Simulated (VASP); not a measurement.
Here is a VASP 6.6.1 calculation.

Contents of INCAR:

```
PREC = Accurate ; ENCUT = 520
EDIFF = 1E-6 ; ISMEAR = 1
SIGMA = 0.1 ; LREAL = False
LASPH = True ; NELM = 120
ALGO = Normal ; ISIF = 2
LWAVE = False ; LCHARG = False
LDIPOL = True ; IDIPOL = 3
DIPOL = 0.5 0.5 0.500 ; GGA = PE
NBANDS = 56 ; GGA_COMPAT = False
NELMDL = -8
```

KPOINTS

```
regular mesh
0
Gamma
  14 8 1
```

POSCAR

```
WC
1.0
    2.8499273737      0.0000000000      0.0000000000
    0.0000000000      5.0583162568      0.0000000000
    0.0000000000      0.0000000000     19.8408405538
W C
5 5
Direct
    0.0000000000     -0.0205739538      0.3584527373
    0.0000000000      0.4984410990      0.4259355603
    0.0000000000     -0.0017064701      0.4999999996
    0.0000000000      0.4984411006      0.5740644405
    0.0000000000     -0.0205739488      0.6415472625
    0.5000000000      0.6896474483      0.3606252193
    0.5000000000      0.1684220945      0.4257602749
    0.5000000000      0.6631680770      0.5000000000
    0.5000000000      0.1684220955      0.5742397248
    0.5000000000      0.6896474578      0.6393747808
```

Potentials or basis: VASP PAW PBE potentials, release 64 (W_sv, C).

Command:

```console
$ cat potpaw_PBE.64/W_sv/POTCAR potpaw_PBE.64/C/POTCAR > POTCAR
$ mpirun -np 1 vasp_std > vasp.out
```

Q: Predict the band gap on the k mesh.

A: Zero (bands 45 and 46 overlap by 0.98 eV).

Q: Estimate the largest force.

A: 0.061 eV/Å.

Forces in eV/Å, atoms in the order of the input:
```
W    0.000  0.032 -0.052
W    0.000 -0.007 -0.009
W    0.000  0.006  0.000
W    0.000 -0.007  0.009
W    0.000  0.032  0.052
C    0.000 -0.027 -0.033
C    0.000  0.000 -0.002
C    0.000 -0.002  0.000
C    0.000  0.000  0.002
C    0.000 -0.027  0.033
```

Caveat: spin-orbit coupling is left out, which moves the levels of the heavy elements.

Run time: the PBE single point behind this (10 atoms in its input) needed 12 min of wall time on one MPI rank of Intel Xeon Platinum 8488C (Sapphire Rapids). The host was shared, so the time is rough.
